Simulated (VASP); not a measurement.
A run of VASP 6.6.1 is set up as follows.

INCAR

```
SYSTEM = Mn3ZnNi
PREC     = Accurate       ! precision mode
ENCUT    = 600            ! plane-wave cutoff, eV
EDIFF    = 1E-6           ! SCF threshold, eV
ISMEAR   = -4             ! smearing method
SIGMA    = 0.1            ! smearing width, eV
LREAL    = .FALSE.        ! projectors in reciprocal space
LASPH    = .TRUE.         ! aspherical terms in the spheres
NELM     = 120            ! most SCF steps
ALGO     = Normal         ! electronic algorithm
ISIF     = 2              ! what is computed and relaxed
LWAVE    = .FALSE.        ! write WAVECAR
LCHARG   = .TRUE.         ! write CHGCAR
GGA      = PE             ! functional
IVDW     = 13             ! dispersion correction
LELF     = .TRUE.         ! ELF
LVHAR    = .TRUE.       
NBANDS   = 38             ! bands
GGA_COMPAT= .FALSE.
```

The input KPOINTS:

```
Automatic mesh
0
G
  5 5 5
  0 0 0
```

The input POSCAR:

```
Mn3ZnNi
1.0
    3.9892460000      0.0000000000      0.0000000000
    0.0000000000      3.9892460000      0.0000000000
    0.0000000000      0.0000000000      3.9892460000
Mn Zn Ni
3 1 1
Direct
    0.0000000000      0.5000000000      0.5000000000
    0.5000000000      0.0000000000      0.5000000000
    0.5000000000      0.5000000000      0.0000000000
    0.0000000000      0.0000000000      0.0000000000
    0.5000000000      0.5000000000      0.5000000000
```

Potentials or basis: VASP PAW PBE potentials, release 64 (Mn_pv, Zn, Ni).

Command:

```sh
$ cat potpaw_PBE.64/Mn_pv/POTCAR potpaw_PBE.64/Zn/POTCAR potpaw_PBE.64/Ni/POTCAR > POTCAR
$ mpirun -np 1 vasp_std > vasp.out
```

Problem. Predict the dispersion energy per atom.

Solution. -0.363 eV.

Problem. Predict the pressure.

Solution. 24.4 GPa.

Problem. Predict the band gap on the k mesh.

Solution. Zero (an odd number of electrons rules out a gap without spin polarisation).

Caveat: the cell stands under pressure; the run has no spin polarisation; tetrahedron occupations give inexact forces and stress in metals. Spin polarisation is off, so any magnetic state and its effect on volume and gap are missing.

The PBE+D4 single point behind this (5 atoms in its input) took 73 s of wall time on one MPI rank of Intel Xeon 8259CL. The host was shared with other jobs, which can slow a run.
